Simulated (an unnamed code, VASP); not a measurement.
## BP: VASP beside the unnamed code

INCAR

```
PREC = Accurate ; ENCUT = 500
EDIFF = 1E-6 ; ISMEAR = 0
SIGMA = 0.01 ; LREAL = False
LASPH = True ; NELM = 120
ALGO = Normal ; ISIF = 2
LWAVE = False ; LCHARG = False
GGA = PE ; NBANDS = 11
GGA_COMPAT = False
```

File KPOINTS:

```
Automatic mesh
0
Gamma
  5 5 5
```

POSCAR

```
BP
1.0
    0.0000000000      2.2690000000      2.2690000000
    2.2690000000      0.0000000000      2.2690000000
    2.2690000000      2.2690000000      0.0000000000
B P
1 1
Direct
    0.0061994901      0.0148344148     -0.0231665194
    0.2478363494      0.2448227130      0.2580852446
```

Input for the unnamed code:

```yaml
crystal:
  lattice:
    - [0.0, 2.269, 2.269]
    - [2.269, 0.0, 2.269]
    - [2.269, 2.269, 0.0]
  atoms:
    - { symbol: B, position: [0.006199490129347714, 0.014834414827087907, -0.0231665194242006] }
    - { symbol: P, position: [0.24783634935970808, 0.24482271298581845, 0.2580852446330922] }
basis:
  ecutwfc: 476.19925930478996
  xc_grid: 1
kpoints:
  mp_grid:
    grid: [5, 5, 5]
hamiltonian:
  xc: pbe
scf:
  max_iter: 60
  occupations:
    method: fixed
output:
  forces: true
```

Alike in both runs: task single point; functional PBE; k mesh 5 × 5 × 5; no spin polarisation.

|  | VASP | unnamed code |
| --- | --- | --- |
| version | VASP 6.6.1 | unnamed code |
| potentials or method | VASP PAW PBE potentials, release 64 (B, P), cutoff 500 eV | plane waves, PAW |
| occupations | gaussian, width 0.01 eV | fixed |
| valence electrons in the cell | 8 | 8 |

The unnamed code gave:

- rms of the force components (eV/Å): 1.071

Task: Estimate VASP's values.

Result: rms of the force components (eV/Å): 1.067.

Atom by atom the forces differ by 0.004 eV/Å (rms over components).

The k mesh is coarse, so the values compare programs but aren't converged.
